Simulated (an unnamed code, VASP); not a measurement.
## One calculation of Cs2SnI6, two programs

```xyz
9
Lattice="0.0000 5.7059 5.7059 5.7059 0.0000 5.7059 5.7059 5.7059 0.0000" Properties=species:S:1:pos:R:3 pbc="T T T"
Cs    2.8530    2.8530    2.8530
Cs    8.5589    8.5589    8.5589
Sn    0.0000    0.0000    0.0000
I     2.7388    5.7059    5.7059
I     5.7059    2.7388    5.7059
I     8.6730    5.7059    5.7059
I     5.7059    8.6730    5.7059
I     5.7059    5.7059    2.7388
I     5.7059    5.7059    8.6730
```

Alike in both runs: task single point; functional PBE0; k mesh 2 × 2 × 2; no spin polarisation.

|  | VASP | unnamed code |
| --- | --- | --- |
| version | VASP 6.6.1 | unnamed code |
| potentials or method | VASP PAW PBE potentials, release 64 (Cs_sv, Sn_d, I), cutoff 400 eV | PAW plane waves |
| occupations | fermi-dirac, width 0.1 eV | fermi-dirac |
| valence electrons in the cell | 74 | 134 |

|  | VASP | unnamed code | unnamed code less VASP |
| --- | --- | --- | --- |
| pressure (GPa) | 3.7 | 3.9 | +0.14 |
| rms of the force components (eV/Å) | 0.471 | 0.474 | +0.0030 |

Atom by atom the forces differ by 0.003 eV/Å (rms over components). VASP's potentials hold 74 valence electrons a cell and the unnamed code's 134, so a difference there can come from the potentials and not from the codes. The unnamed code's warnings: stress exchange threshold loose, stress scf threshold loose.

The k mesh is coarse, so the values compare programs but aren't converged. Spin-orbit coupling is off throughout.
